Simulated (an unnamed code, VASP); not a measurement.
# Pt: VASP beside the unnamed code

```xyz
4
Lattice="4.8271 0.0000 -0.0270 0.0000 5.8127 0.0000 -1.6216 0.0000 2.2611" Properties=species:S:1:pos:R:3 pbc="T T T"
Pt    0.0000    2.9063    0.0000
Pt    2.4136    4.3595   -0.0135
Pt    0.0000    0.0000    0.0000
Pt    2.4136    1.4532   -0.0135
```

Change from the starting cell: band edges of the strained film's bulk.

Alike in both runs: task single point; functional PBE; k mesh 7 × 6 × 15; occupations gaussian, width 0.1 eV; no spin polarisation.

|  | VASP | unnamed code |
| --- | --- | --- |
| version | VASP 6.6.1 | unnamed code |
| potentials or method | VASP PAW PBE potentials, release 64 (Pt) | scalar-relativistic, plane waves, PAW |
| plane-wave cutoff (eV) | 520 | 420 |
| valence electrons in the cell | 40 | 72 |

VASP gave:

| Quantity | Value |
| --- | --- |
| gap on the k mesh at the Fermi level (eV) | none |
| pressure (GPa) | -2.4 |
| traceless stress, the component that is largest in VASP (GPa) | 1.98 |

Q: Which values does the unnamed code return?

A: gap on the k mesh at the Fermi level (eV): none; pressure (GPa): -2.0; traceless stress, the component that is largest in VASP (GPa): 1.96.

A gap of «none» marks a metal or a gap that the smearing closes. With one functional, cell and mesh, what is left measures potentials, basis and numerics. VASP's potentials hold 40 valence electrons a cell and the unnamed code's 72, so a difference there can come from the potentials and not from the codes.

Neither program's run includes spin-orbit coupling.

Cost of the runs:

|  | VASP | unnamed code |
| --- | --- | --- |
| wall time | not given | 2.7 s |
| run on | 1 core | 8 threads |
| processor | Intel Xeon Platinum 8259CL (Skylake/Cascade Lake) | Arm Neoverse V2 |
| launch command | `mpirun -np 1 vasp_std > vasp.out` | `dft run input.yaml --threads 8 --pin off --max-ram 20480MiB --backend cpu --events-out ev --progress --plain --runs-dir out` |

Each run was timed once on a host shared with other jobs, which can slow it. A run may also have computed things that aren't shown. The unnamed code was a development build.
